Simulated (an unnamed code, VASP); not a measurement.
## Te: VASP beside the unnamed code

INCAR

```
SYSTEM = Te
PREC     = Accurate       ! precision mode
ENCUT    = 520            ! plane-wave cutoff, eV
EDIFF    = 1E-7           ! SCF threshold, eV
ISMEAR   = -1             ! smearing method
SIGMA    = 0.05           ! smearing width, eV
LREAL    = .False.        ! projectors in reciprocal space
LASPH    = .True.         ! aspherical terms in the spheres
NELM     = 80             ! most SCF steps
ALGO     = Normal         ! electronic algorithm
ISIF     = 2              ! what is computed and relaxed
LWAVE    = .False.        ! write WAVECAR
LCHARG   = .False.        ! write CHGCAR
GGA      = RE             ! functional
NBANDS   = 16             ! bands
```

File KPOINTS:

```
Automatic mesh
0
Gamma
  7 7 5
  0 0 0
```

Contents of POSCAR:

```
Te
1.0
    4.6832375240      0.0000000000      0.0000000000
   -2.3416187620      4.0558026677      0.0000000000
    0.0000000000      0.0000000000      5.8170315008
Te
3
Direct
    0.2517707349      0.0000000000      0.3333333333
    0.0000000000      0.2517707349      0.6666666667
    0.7482292651      0.7482292651      0.0000000000
```

Input for the unnamed code:

```yaml
crystal:
  lattice:
    - [4.683237524, 0.0, 0.0]
    - [-2.341618762, 4.0558026677, 0.0]
    - [0.0, 0.0, 5.8170315008]
  atoms:
    - { symbol: Te, position: [0.2517707349, 0.0, 0.3333333333] }
    - { symbol: Te, position: [0.0, 0.2517707349, 0.6666666667] }
    - { symbol: Te, position: [0.7482292651, 0.7482292651, 0.0] }
hamiltonian:
  xc: revpbe
  pseudopotentials:
    kind: paw
    paw:
      Te: "pseudopotentials/Te.paw"
basis:
  ecutwfc: 420
  fft_grid_basis: typed
kpoints:
  mp_grid: { grid: [7, 7, 5], shift: [0, 0, 0] }
magnetization:
  spin_polarized: false
scf:
  occupations: { method: fermi_dirac, width: 0.05 }
output:
  stress: true
```

Alike in both runs: task single point; functional revPBE; k mesh 7 × 7 × 5; occupations fermi-dirac, width 0.05 eV; no spin polarisation.

```csv
,VASP,unnamed code
version,VASP 6.6.1,unnamed code
potentials or method,"VASP PAW PBE potentials, release 64 (Te)","plane waves (420 eV) with PAW, scalar-relativistic"
plane-wave cutoff (eV),520,420
valence electrons in the cell,18,48
```

```tsv
	VASP	unnamed code	unnamed code less VASP
pressure (GPa)	1.7	1.7	-0.01
traceless stress, the component that is largest in VASP (GPa)	0.60	0.60	-0.004
```

VASP's potentials were made for PBE, not for revPBE. The functional is the same, so the differences come from potentials, cutoffs and numerics. VASP's potentials hold 18 valence electrons a cell and the unnamed code's 48, so a difference there can come from the potentials and not from the codes.

Spin-orbit coupling is off throughout.
